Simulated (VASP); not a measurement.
TiO2, 6 atoms in the cell. It takes space group I4_1/amd (No. 141, tetragonal). The conventional cell has a = 3.754 Å, b = 3.754 Å, c = 9.256 Å, α = 90.00°, β = 90.00°, γ = 90.00°. Within 2.5 Å of Ti (site symmetry -4m2) lie 6 O at 1.90 to 1.92 Å. O (site symmetry 2mm) has 3 Ti at 1.90 to 1.92 Å and 2 O at 2.39 Å within 2.5 Å. 

```yaml
Program: VASP 6.6.1
Task: single point
Functional: PBE
Potentials_or_basis: VASP PAW PBE potentials, release 64 (Ti_sv, O)
Cutoff: 600 eV
k_mesh: 8 × 8 × 8
Occupations: gaussian, width 0.05 eV
Spin: no spin polarisation
Hubbard_terms: Ti d U = 4.0 eV
Dipole_correction: no
Further_INCAR_settings: ALGO = Normal; EDIFF = 1e-06; NBANDS = 33
```

Potentials or basis: VASP PAW PBE potentials, release 64 (Ti_sv, O).

The run is started by

```sh
$ cat potpaw_PBE.64/Ti_sv/POTCAR potpaw_PBE.64/O/POTCAR > POTCAR
$ mpirun -np 1 vasp_std > vasp.out
```

Hardware: 1 thread of Oxide Virtual Turin-like Processor, with other jobs on the host.

Question: Estimate the wall time of this run.

Answer: Wall time 6.4 min on 1 thread of Oxide Virtual Turin-like Processor (shared host), peak memory 0.35 GiB. Counts: scf iterations 16, k points 59.
